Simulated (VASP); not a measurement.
**Ba2NF: single point with LDA**

Crystal: Ba2NF.

```
Ba N F
1.0
     1.93039    1.11451    6.14109
    -1.93039    1.11451    6.14109
     0.00000   -2.22902    6.14109
Ba N F
2 1 1
Direct
  0.75764 0.75764 0.75764
  0.24236 0.24236 0.24236
  0.50000 0.50000 0.50000
  0.00000 0.00000 0.00000
```

This cell differs from its parent crystal: strain -0.040 along x and y, -0.080 along z.

- Program: VASP 6.6.1
- Task: single point
- Functional: LDA
- Potentials or basis: VASP PAW LDA potentials, release 64 (Ba_sv, N_h, F_h)
- Cutoff: 1350 eV
- k mesh: 9 × 9 × 9
- Occupations: gaussian, width 0.05 eV
- Spin: no spin polarisation

```
Pressure               : 9.0 GPa
Largest force          : 1.081 eV/Å
Band gap on the k mesh : 0.45 eV (least direct gap 0.50 eV)
```

Forces on the atoms (eV/Å):
```
Ba   0.000  0.000 -1.081
Ba   0.000  0.000  1.081
N    0.000  0.000  0.000
F    0.000  0.000  0.000
```

Stress tensor (GPa, compression positive):
```
 8.18  0.00  0.00
 0.00  8.18  0.00
 0.00  0.00 10.74
```

Levels at points of the mesh, in eV from the valence-band top:
```
           k point  band 12  band 13  band 14  band 15  band 16  band 17  band 18  band 19  band 20  band 21
(0.00, 0.00, 0.00)    -5.71    -5.71    -1.54    -0.90    -0.90     2.19     3.21     3.21     3.74     4.29
```

Wall time 31 min on 1 thread of Intel(R) Xeon(R) Platinum 8488C (Sapphire Rapids), on a shared host, peak memory 1.1 GiB.

Caveat: the cell differs from its parent crystal (strain -0.040 along x and y, -0.080 along z); the cell stands under pressure; semilocal functionals underestimate gaps, and a narrow one can read as zero; spin-orbit coupling is left out, which moves the levels of the heavy elements; forces of over 1 eV/Å act on the atoms, so gaps and moduli don't describe the material at rest. A k mesh can miss the band edges.
